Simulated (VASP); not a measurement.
A run of VASP 6.6.1 is set up as follows.

The input INCAR:

```
SYSTEM = LaTeI
  PREC = Accurate
  ENCUT = 400
  EDIFF = 1E-6
  ISMEAR = 0
  SIGMA = 0.02
  LREAL = .False.
  LASPH = .True.
  NELM = 200
  ALGO = Normal
  ISIF = 2
  LWAVE = .False.
  LCHARG = .False.
  LDIPOL = .True.
  IDIPOL = 3
  DIPOL = 0.5 0.5 0.500
  GGA = PE
  IVDW = 12
  NBANDS = 19
  GGA_COMPAT = .False.
  LMAXMIX = 6
  NELMDL = -8
```

Contents of KPOINTS:

```
regular mesh
0
Gamma
  9 9 1
  0 0 0
```

POSCAR

```
LaTeI
1.0
    4.4132987942      0.0000000000      0.0000000000
   -2.2066493971      3.8220288702      0.0000000000
    0.0000000000      0.0000000000     32.0000000000
La Te I
1 1 1
Direct
    0.0000000000      0.0000000000      0.5043817462
    0.3333333333      0.6666666667      0.5600686703
    0.3333333333      0.6666666667      0.4355495835
```

Potentials or basis: VASP PAW PBE potentials, release 64 (La, Te, I).

The run is started by

```sh
$ cat potpaw_PBE.64/La/POTCAR potpaw_PBE.64/Te/POTCAR potpaw_PBE.64/I/POTCAR > POTCAR
$ mpirun -np 1 vasp_std > vasp.out
```

(1) Predict the dispersion energy per atom.

(2) What does it give for the band gap on the k mesh?

Answers

(1) -0.242 eV.

(2) 1.95 eV.

Caveat: spin-orbit coupling is left out, which moves the levels of the heavy elements.

Run time: the PBE+D3(BJ) single point behind this (3 atoms in its input) took 5.5 min on one MPI rank of Intel Xeon 8481C. The host was shared with other jobs, which can slow a run.
